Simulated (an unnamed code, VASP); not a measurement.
**One calculation of Sb3Pt, two programs**

File POSCAR:

```
Sb3Pt
1.0
    4.5878916529      0.0000000000      0.0000000000
    0.0000000000      4.5878916529      0.0000000000
    0.0000000000      0.0000000000      4.5878916529
Sb Pt
3 1
Direct
    0.0000000000      0.5000000000      0.5000000000
    0.5000000000      0.0000000000      0.5000000000
    0.5000000000      0.5000000000      0.0000000000
    0.0000000000      0.0000000000      0.0000000000
```

File INCAR.step1:

```
  PREC = Accurate
  ENCUT = 520
  ISMEAR = 0
  SIGMA = 0.1
  LREAL = False
  LASPH = True
  NELM = 80
  NBANDS = 20
  GGA = PE
  ALGO = Normal
  EDIFF = 1E-4
  LWAVE = True
  LCHARG = False
```

The input INCAR.step2:

```
  PREC = Accurate
  ENCUT = 520
  EDIFF = 1E-6
  ISMEAR = 0
  SIGMA = 0.1
  LREAL = False
  LASPH = True
  NELM = 80
  ALGO = Normal
  ISIF = 2
  LWAVE = False
  LCHARG = False
  METAGGA = R2SCAN
  LMIXTAU = True
  NBANDS = 20
  ISTART = 1
```

The input KPOINTS:

```
regular mesh
0
Gamma
  4 4 4
```

Input for the unnamed code:

```yaml
crystal:
  lattice:
    - [4.5878916529, 0.0, 0.0]
    - [0.0, 4.5878916529, 0.0]
    - [0.0, 0.0, 4.5878916529]
  atoms:
    - { symbol: Sb, position: [0.0, 0.5, 0.5] }
    - { symbol: Sb, position: [0.5, 0.0, 0.5] }
    - { symbol: Sb, position: [0.5, 0.5, 0.0] }
    - { symbol: Pt, position: [0.0, 0.0, 0.0] }
basis:
  ecutwfc: 500
kpoints:
  mp_grid: { grid: [4, 4, 4] }
hamiltonian:
  xc: r2scan
scf:
  occupations: { method: gaussian, width: 0.1 }
  lower_state_search: "off"
output:
  forces: true
  stress: true
  eigenvalues: true
```

Alike in both runs: task single point; functional r2SCAN; k mesh 4 × 4 × 4; occupations gaussian, width 0.1 eV; no spin polarisation.

```csv
,VASP,unnamed code
version,VASP 6.6.1,unnamed code
potentials or method,"VASP PAW PBE potentials, release 64 (Sb, Pt)","scalar-relativistic, plane waves, PAW"
plane-wave cutoff (eV),520,500
valence electrons in the cell,25,63
```

VASP gave:

* gap on the k mesh at the Fermi level (eV): none
* pressure (GPa): -3.7

Task: What did the unnamed code give for the same quantities?

Result: gap on the k mesh at the Fermi level (eV): none; pressure (GPa): -3.6.

VASP's potentials were made for PBE, not for r2SCAN. A gap of «none» marks a metal or a gap that the smearing closes. VASP's potentials hold 25 valence electrons a cell and the unnamed code's 63, so a difference there can come from the potentials and not from the codes.

Spin-orbit coupling is off throughout.

Cost of the runs:

|  | unnamed code | VASP |
| --- | --- | --- |
| wall time | 9.5 s | not given |
| run on | 1 thread | 1 core |
| processor | AMD EPYC 7R43 (Zen 3) | Intel Xeon Platinum 8375C (Ice Lake) |
| launch command | `dft run input.yaml --threads 1 --pin off --max-ram 2560MiB --backend cpu --events-out ev --progress --plain --runs-dir out` | `mpirun -np 1 vasp_std > vasp.out` |

Each time is that of a single run on a host shared with other jobs, which can slow it. A time includes anything else that the run computed. The unnamed code was a development build. These times show the scale of the cost.
